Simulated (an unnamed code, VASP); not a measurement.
Cd3O: VASP beside the unnamed code

```xyz
4
Lattice="4.1906 0.0000 0.0000 0.0000 4.1906 0.0000 0.0000 0.0000 4.1906" Properties=species:S:1:pos:R:3 pbc="T T T"
Cd    0.0000    2.0953    2.0953
Cd    2.0953    0.0000    2.0953
Cd    2.0953    2.0953    0.0000
O     0.0000    0.0000    0.0000
```

Alike in both runs: functional PBE; k mesh 12 × 12 × 12; occupations gaussian, width 0.1 eV; no spin polarisation.

The unnamed code relaxed the structure, and its values are those at the end. VASP's run is a single point on that final structure, the one shown.

|  | VASP | unnamed code |
| --- | --- | --- |
| version | VASP 6.6.1 | unnamed code |
| potentials or method | VASP PAW PBE potentials, release 64 (Cd, O) | scalar-relativistic, plane waves, PAW |
| plane-wave cutoff (eV) | 520 | 420 |
| valence electrons in the cell | 42 | 66 |

|  | VASP | unnamed code | unnamed code less VASP |
| --- | --- | --- | --- |
| gap on the k mesh at the Fermi level (eV) | none | none | - |
| pressure (GPa) | 0.4 | 0.0 | -0.40 |

A gap of «none» marks a metal or a gap that the smearing closes. VASP's potentials hold 42 valence electrons a cell and the unnamed code's 66, so a difference there can come from the potentials and not from the codes.

Cost of the runs:

- unnamed code: 141 s of wall time on 1 thread (processor not recorded), started by `dft run input.yaml --threads 1 --pin off --max-ram 2560MiB --backend cpu --events-out ev --progress --plain --runs-dir out`.

Each time is that of a single run on a shared host, so it is rough. The unnamed code's time covers its whole relaxation, of 7 steps. The unnamed code was a development build. These times show the scale of the cost.
